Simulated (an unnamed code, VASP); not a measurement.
Two plane-wave programs on YSb

INCAR

```
SYSTEM = YSb
PREC = Accurate
ENCUT = 600
EDIFF = 1E-7
ISMEAR = -1
SIGMA = 0.1
LREAL = .FALSE.
LASPH = .TRUE.
NELM = 60
ALGO = Normal
ISIF = 3
LWAVE = .FALSE.
LCHARG = .FALSE.
IBRION = 2
NSW = 60
EDIFFG = -0.005
```

File KPOINTS:

```
Automatic mesh
0
G
  12 12 12
  0 0 0
```

The input POSCAR:

```
YSb
1.0
    0.0000000000      3.1072325060      3.1072325060
    3.1072325060      0.0000000000      3.1072325060
    3.1072325060      3.1072325060      0.0000000000
Y Sb
1 1
Direct
    0.0000000000      0.0000000000      0.0000000000
    0.2500000000      0.2500000000      0.2500000000
```

Input for the unnamed code:

```yaml
crystal:
  lattice:
    - [0.0, 3.107232506, 3.107232506]
    - [3.107232506, 0.0, 3.107232506]
    - [3.107232506, 3.107232506, 0.0]
  atoms:
    - { symbol: "Y", position: [0.0, 0.0, 0.0] }
    - { symbol: Sb, position: [0.25, 0.25, 0.25] }
kpoints:
  mp_grid: { grid: [12, 12, 12] }
scf:
  occupations: { method: fermi_dirac, width: 0.1 }
hamiltonian:
  xc: lda
  pseudopotentials: { kind: paw }
output:
  forces: true
  stress: true
  write_density: true
  write_potential: true
  elf: true
  volumetric_format: npy
relax:
  f_tol: 0.005
  max_steps: 40
  cell: {}
```

Alike in both runs: task relaxation of cell and atoms; functional LDA; k mesh 12 × 12 × 12; occupations fermi-dirac, width 0.1 eV; no spin polarisation.

```csv
,VASP,unnamed code
version,VASP 6.6.1,unnamed code
potentials or method,"VASP PAW LDA potentials, release 64 (Y_sv, Sb)","PAW with the unnamed code's default frozen-core files, scalar-relativistic"
plane-wave cutoff (eV),600,420
valence electrons in the cell,16,26
```

|  | VASP | unnamed code | unnamed code less VASP |
| --- | --- | --- | --- |
| relaxed volume (Å³/atom) | 39.29 | 39.16 | -0.129 |
| relaxed cell length with the largest relative difference (Å) | 4.808 | 4.802 | -0.0053 |

LDA's correlation is that of Perdew and Zunger in VASP and of Perdew and Wang (1992) in the unnamed code. VASP's potentials hold 16 valence electrons a cell and the unnamed code's 26, so a difference there can come from the potentials and not from the codes.

Spin-orbit coupling is off throughout. Noted on VASP's run: the volume moved by over 15 %.

Time and hardware:

- unnamed code: 72 s of wall time on 1 thread of an Arm Neoverse V1, started by `dft run input.yaml --threads 1 --pin off --max-ram 2048MiB --backend cpu --events-out ev --progress --plain --runs-dir out`.

Each time is that of a single run on a shared host, so it is rough. The unnamed code's time covers its whole relaxation, of 8 steps. The unnamed code was a development build.
